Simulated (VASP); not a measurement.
Set up this calculation in VASP 6.6.1, as the native input.

```
Task                   : single point
Functional             : r2SCAN
Potentials or basis    : VASP PAW PBE potentials, release 64 (N)
Cutoff                 : 660 eV
k mesh                 : 7 × 7 × 4
Occupations            : fermi-dirac, width 0.02 eV
Spin                   : no spin polarisation
Dipole correction      : no
Further INCAR settings : ALGO = Normal; EDIFF = 1e-06; NBANDS = 18
```

Crystal: N.

```
N
1.0
     4.16723    0.00000    0.00000
    -2.08362    3.60893    0.00000
     0.00000    0.00000    7.00600
N
4
Direct
  0.33333 0.66667 0.32893
  0.33333 0.66667 0.17107
  0.66667 0.33333 0.82893
  0.66667 0.33333 0.67107
```

One way to write it, as run:

POSCAR

```
N
1.0
    4.1672328106      0.0000000000      0.0000000000
   -2.0836164053      3.6089294775      0.0000000000
    0.0000000000      0.0000000000      7.0060035100
N
4
Direct
    0.3333333333      0.6666666667      0.3289300400
    0.3333333333      0.6666666667      0.1710699600
    0.6666666667      0.3333333333      0.8289300400
    0.6666666667      0.3333333333      0.6710699600
```

INCAR.step1

```
PREC     = Accurate       # precision mode
ENCUT    = 660            # plane-wave cutoff, eV
ISMEAR   = -1             # smearing method
SIGMA    = 0.02           # smearing width, eV
LREAL    = False          # projectors in reciprocal space
LASPH    = True           # aspherical terms in the spheres
NELM     = 120            # most SCF steps
NBANDS   = 18             # bands
GGA      = PE             # functional
ALGO     = Normal         # electronic algorithm
EDIFF    = 1E-5           # SCF threshold, eV
LWAVE    = True           # write WAVECAR
LCHARG   = False          # write CHGCAR
GGA_COMPAT= False
```

INCAR.step2

```
PREC     = Accurate       # precision mode
ENCUT    = 660            # plane-wave cutoff, eV
EDIFF    = 1E-6           # SCF threshold, eV
ISMEAR   = -1             # smearing method
SIGMA    = 0.02           # smearing width, eV
LREAL    = False          # projectors in reciprocal space
LASPH    = True           # aspherical terms in the spheres
NELM     = 120            # most SCF steps
ALGO     = Normal         # electronic algorithm
ISIF     = 2              # what is computed and relaxed
LWAVE    = False          # write WAVECAR
LCHARG   = False          # write CHGCAR
METAGGA  = R2SCAN         # meta-GGA
LMIXTAU  = True         
NBANDS   = 18             # bands
ISTART   = 1            
GGA_COMPAT= False
```

KPOINTS

```
Automatic mesh
0
Gamma
  7 7 4
```

Potentials or basis: VASP PAW PBE potentials, release 64 (N).

Command:

```sh
$ cat potpaw_PBE.64/N/POTCAR > POTCAR
$ cp INCAR.step1 INCAR
$ mpirun -np 1 vasp_std > vasp.out
$ cp INCAR.step2 INCAR
$ mpirun -np 1 vasp_std > vasp.out
```

Results of the run:

The pressure is 0.0 GPa, the largest force is 0.009 eV/Å and the band gap on the k mesh is 7.74 eV (least direct gap 8.02 eV).

Caveat: the standard files for N, O and F lose accuracy on very short bonds; the PAW data sets were made with another functional, which shifts forces and pressure a little.

Wall time 3.2 min on 1 thread of Intel Xeon 8481C (shared host), peak memory 0.29 GiB.
